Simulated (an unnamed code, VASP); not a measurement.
## Two plane-wave programs on InSb

INCAR

```
SYSTEM = InSb
PREC = Accurate
ENCUT = 400
EDIFF = 1E-6
ISMEAR = 0
SIGMA = 0.05
LREAL = .False.
LASPH = .True.
NELM = 120
ALGO = Normal
ISIF = 2
LWAVE = .False.
LCHARG = .False.
LDIPOL = .True.
IDIPOL = 3
DIPOL = 0.5 0.5 0.376
GGA = PE
IVDW = 12
NBANDS = 26
GGA_COMPAT = .False.
NELMDL = -8
```

KPOINTS

```
regular mesh
0
Gamma
  6 6 1
  0 0 0
```

Contents of POSCAR:

```
InSb
1.0
    4.6453219063      0.0000000000      0.0000000000
   -2.3226609532      4.0229667796      0.0000000000
    0.0000000000      0.0000000000     19.0491162848
In Sb
2 2
Direct
    0.3333333333      0.6666666667      0.2768925374
    0.0000000000      1.0000000000      0.5154630870
    0.6666666667      0.3333333333      0.2362314310
    0.3333333333      0.6666666667      0.4748019807
```

Input for the unnamed code:

```yaml
crystal:
  lattice:
    - [4.6453219063, 0.0, 0.0]
    - [-2.3226609532, 4.0229667796, 0.0]
    - [0.0, 0.0, 19.0491162848]
  atoms:
    - { symbol: In, position: [0.3333333333, 0.6666666667, 0.2768925374] }
    - { symbol: Sb, position: [0.6666666667, 0.3333333333, 0.236231431] }
    - { symbol: In, position: [0.0, 1.0, 0.515463087] }
    - { symbol: Sb, position: [0.3333333333, 0.6666666667, 0.4748019807] }
basis:
  ecutwfc: 420
kpoints:
  mp_grid: { grid: [6, 6, 1] }
hamiltonian:
  xc: pbe
  pseudopotentials: { kind: paw, paw: { folder: soft_1 } }
  dispersion: d3bj
scf:
  occupations: { method: gaussian, width: 0.05 }
output:
  forces: true
  eigenvalues: true
efield:
  axis: 3
  dipole_correction: true
  ramp_width: 0.04
```

Alike in both runs: task single point; functional PBE; dispersion D3(BJ); k mesh 6 × 6 × 1; occupations gaussian, width 0.05 eV; no spin polarisation.

```csv
,VASP,unnamed code
version,VASP 6.6.1,unnamed code
potentials or method,"VASP PAW PBE potentials, release 64 (In_d, Sb), cutoff 400 eV","scalar-relativistic, plane waves, PAW"
valence electrons in the cell,36,56
```

The unnamed code gave:

```
gap on the k mesh at the Fermi level (eV) : 0.06
least direct gap on the mesh (eV)         : 0.06
rms of the force components (eV/Å)        : 0.140
```

Which values does VASP return?

gap on the k mesh at the Fermi level (eV): 0.06; least direct gap on the mesh (eV): 0.06; rms of the force components (eV/Å): 0.142.

VASP's potentials hold 36 valence electrons a cell and the unnamed code's 56, so a difference there can come from the potentials and not from the codes.

Spin-orbit coupling is off throughout.

Run times:

|  | unnamed code | VASP |
| --- | --- | --- |
| wall time | 4.6 s | not given |
| run on | 1 thread | 1 core |
| processor | Intel Xeon Platinum 8559C (Emerald Rapids) | Intel Xeon Platinum 8559C (Emerald Rapids) |
| launch command | `dft run input.yaml --threads 1 --pin off --max-ram 3072MiB --backend cpu --events-out ev --progress --plain --runs-dir out` | `mpirun -np 1 vasp_std > vasp.out` |

Each time is that of a single run on a shared host, so it is rough. A run may also have computed things that aren't shown. The unnamed code was a development build. These times show the scale of the cost.
